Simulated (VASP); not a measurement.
Input of a VASP 6.6.1 run:

File INCAR:

```
ALGO = Normal
EDIFF = 1E-6
ENCUT = 600
GGA = PE
GGA_COMPAT = False
ISIF = 2
ISMEAR = 0
LASPH = True
LCHARG = True
LELF = True
LREAL = False
LVHAR = True
LWAVE = False
NBANDS = 16
NELM = 120
PREC = Accurate
SIGMA = 0.05
```

Contents of KPOINTS:

```
k-points
0
Gamma
  14 14 14
```

File POSCAR:

```
MnO
1.0
    0.0000000000      2.0722133582      2.0722133582
    2.0722133582      0.0000000000      2.0722133582
    2.0722133582      2.0722133582      0.0000000000
Mn O
1 1
Direct
    0.0000000000      0.0000000000      0.0000000000
    0.5000000000      0.5000000000      0.5000000000
```

Potentials or basis: VASP PAW PBE potentials, release 64 (Mn_pv, O).

Run with:

```console
$ cat potpaw_PBE.64/Mn_pv/POTCAR potpaw_PBE.64/O/POTCAR > POTCAR
$ mpirun -np 1 vasp_std > vasp.out
```

**Question.** Estimate the band gap on the k mesh.

**Answer.** Zero (an odd number of electrons rules out a gap without spin polarisation).

**Question.** Predict the pressure.

**Answer.** -6.4 GPa.

Caveat: the cell stands under tension; an odd number of electrons without spin polarisation forces a metal; a magnetic or distorted state may lie lower; the run has no spin polarisation; semilocal functionals often make such compounds metallic where correlation or magnetic order opens a gap, which also shifts bond lengths. Spin polarisation is off, so any magnetic state and its effect on volume and gap are missing.

Timing: the PBE single point behind this (2 atoms in its input) needed 26 s (wall time) on one MPI rank of Intel Xeon 8481C. The host was shared with other jobs.
